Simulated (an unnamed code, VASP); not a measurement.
# One calculation of CoSi, two programs

The input INCAR:

```
  ALGO = Normal
  EDIFF = 1E-6
  ENCUT = 520
  GGA = PE
  ISIF = 2
  ISMEAR = 0
  LASPH = True
  LCHARG = True
  LELF = True
  LREAL = False
  LVHAR = True
  LWAVE = False
  NBANDS = 36
  NELM = 80
  PREC = Accurate
  SIGMA = 0.15
```

KPOINTS

```
k-points
0
Gamma
  10 10 10
```

The input POSCAR:

```
CoSi
1.0
    4.4308490675      0.0000000000      0.0000000000
    0.0000000000      4.4308490675      0.0000000000
    0.0000000000      0.0000000000      4.4308490675
Co Si
4 4
Direct
    0.1189584321      0.1189584321      0.1189584321
    0.3459638348      0.8622262452      0.6693072967
    0.6693072967      0.3459638348      0.8622262452
    0.8622262452      0.6693072967      0.3459638348
    0.8349377691      0.8349377691      0.8349377691
    0.6525365126      0.1648626085      0.3551001936
    0.3551001936      0.6525365126      0.1648626085
    0.1648626085      0.3551001936      0.6525365126
```

Input for the unnamed code:

```yaml
crystal:
  lattice:
    - [4.4308490675, 0.0, 0.0]
    - [0.0, 4.4308490675, 0.0]
    - [0.0, 0.0, 4.4308490675]
  atoms:
    - { symbol: Co, position: [0.1189584321, 0.1189584321, 0.1189584321] }
    - { symbol: Co, position: [0.3459638348, 0.8622262452, 0.6693072967] }
    - { symbol: Co, position: [0.6693072967, 0.3459638348, 0.8622262452] }
    - { symbol: Co, position: [0.8622262452, 0.6693072967, 0.3459638348] }
    - { symbol: Si, position: [0.8349377691, 0.8349377691, 0.8349377691] }
    - { symbol: Si, position: [0.6525365126, 0.1648626085, 0.3551001936] }
    - { symbol: Si, position: [0.3551001936, 0.6525365126, 0.1648626085] }
    - { symbol: Si, position: [0.1648626085, 0.3551001936, 0.6525365126] }
basis:
  ecutwfc: 420
kpoints:
  mp_grid: { grid: [10, 10, 10] }
hamiltonian:
  xc: pbe
scf:
  occupations: { method: gaussian, width: 0.15 }
output:
  forces: true
  stress: true
  eigenvalues: true
```

Change from the starting cell: mode 10 (246.4 1/cm) frozen in, largest displacement -0.200 Å.

Alike in both runs: task single point; functional PBE; k mesh 10 × 10 × 10; occupations gaussian, width 0.15 eV; no spin polarisation.

|  | VASP | unnamed code |
| --- | --- | --- |
| version | VASP 6.6.1 | unnamed code |
| potentials or method | VASP PAW PBE potentials, release 64 (Co, Si) | scalar-relativistic, plane waves, PAW |
| plane-wave cutoff (eV) | 520 | 420 |
| valence electrons in the cell | 52 | 84 |

|  | VASP | unnamed code | unnamed code less VASP |
| --- | --- | --- | --- |
| gap on the k mesh at the Fermi level (eV) | none | none | - |
| pressure (GPa) | 3.1 | 3.0 | -0.04 |
| traceless stress, the component that is largest in VASP (GPa) | -0.37 | -0.41 | -0.035 |
| rms of the force components (eV/Å) | 0.865 | 0.869 | +0.0041 |

Atom by atom the forces differ by 0.007 eV/Å (rms over components). A gap of «none» marks a metal or a gap that the smearing closes. VASP's potentials hold 52 valence electrons a cell and the unnamed code's 84, so a difference there can come from the potentials and not from the codes.

Run times:

- unnamed code: 36 s of wall time on 2 threads of an Intel Xeon at 2.7 GHz, started by `dft run input.yaml --threads 2 --pin off --max-ram 5120MiB --backend cpu --events-out ev --progress --plain --runs-dir out`.

Each run was timed once on a shared host, so it is rough. A time includes anything else that the run computed. The unnamed code was a development build.
